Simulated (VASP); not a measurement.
Runs of VASP 6.6.1 on Si. The structure is that of space group P6_3/mmc (No. 194), or close to it. The cells are those of the table. This isn't the form of Si at room conditions, which is diamond.

```tsv
cell	gap on the mesh (eV)	pressure (GPa)
a = 2.639, b = 2.639, c = 4.485 Å, angles 90.0, 90.0, 120.0°, 2 atoms	none	1.2
a = 2.560, b = 2.560, c = 4.690 Å, angles 90.0, 90.0, 120.0°, 2 atoms	none	3.9
a = 2.600, b = 2.600, c = 4.553 Å, angles 90.0, 90.0, 120.0°, 2 atoms	none	3.1
a = 2.639, b = 2.639, c = 4.417 Å, angles 90.0, 90.0, 120.0°, 2 atoms	none	(b)
a = 2.600, b = 2.600, c = 4.621 Å, angles 90.0, 90.0, 120.0°, 2 atoms	none	(a)
```

Alike in all rows: task single point; level r2SCAN; potentials or basis VASP PAW PBE potentials, release 64 (Si); no spin polarisation; k mesh 24 × 24 × 14; cutoff (eV) 520; smearing gaussian 0.15 eV.

Fill in the values left out.

(a) 1.7; (b) 2.7.

Caveats: the PAW data sets were made with another functional, which shifts forces and pressure a little; the stress differs along the axes, from 0 to 6 GPa (at least some runs); the cell stands under pressure (at least some runs).

A gap of «none» marks levels without a gap at the run's occupations.

Time and hardware: 5 timed runs behind this (r2SCAN single point; inputs of 2 atoms) took 3.6 to 4.7 min of wall time each (median 4.4 min), on one MPI rank of Intel Xeon Platinum 8488C (Sapphire Rapids). Launch command: `mpirun -np 1 vasp_std > vasp.out`. The hosts were shared, so the times are rough.
